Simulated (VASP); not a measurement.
Input of a VASP 6.6.1 run:

INCAR

```
SYSTEM = Zn
PREC = Accurate
ENCUT = 400
EDIFF = 1E-6
ISMEAR = 0
SIGMA = 0.1
LREAL = .FALSE.
LASPH = .TRUE.
NELM = 120
ALGO = Normal
ISIF = 2
LWAVE = .FALSE.
LCHARG = .FALSE.
LDIPOL = .TRUE.
IDIPOL = 3
DIPOL = 0.5 0.5 0.500
GGA = PS
NBANDS = 38
GGA_COMPAT = .FALSE.
NELMDL = -8
```

Contents of KPOINTS:

```
Automatic mesh
0
G
  15 15 1
  0 0 0
```

Contents of POSCAR:

```
Zn
1.0
    2.5926807947      0.0000000000      0.0000000000
   -1.2963403974      2.2453274321      0.0000000000
    0.0000000000      0.0000000000     24.7901341286
Zn
5
Direct
    0.3333333333      0.6666666667      0.3025397104
    0.6666666667      0.3333333333      0.4012698552
    0.3333333333      0.6666666667      0.5000000000
    0.6666666667      0.3333333333      0.5987301448
    0.3333333333      0.6666666667      0.6974602896
```

Potentials or basis: VASP PAW PBE potentials, release 64 (Zn).

Run with:

```sh
$ cat potpaw_PBE.64/Zn/POTCAR > POTCAR
$ mpirun -np 1 vasp_std > vasp.out
```

What does it give for the largest force?

0.065 eV/Å.

Estimate the band gap on the k mesh.

zero (bands 30 and 31 overlap by 4.10 eV).

Forces on the atoms (eV/Å):
```
Zn   0.000  0.000 -0.003
Zn   0.000  0.000  0.065
Zn   0.000  0.000  0.000
Zn   0.000  0.000 -0.065
Zn   0.000  0.000  0.003
```

Caveat: the PAW data sets were made with another functional, which shifts forces and pressure a little.

Time and hardware: the PBEsol single point behind this (5 atoms in its input) took 2.1 min of wall time on one MPI rank of Intel Xeon 8481C. The host was shared with other jobs.
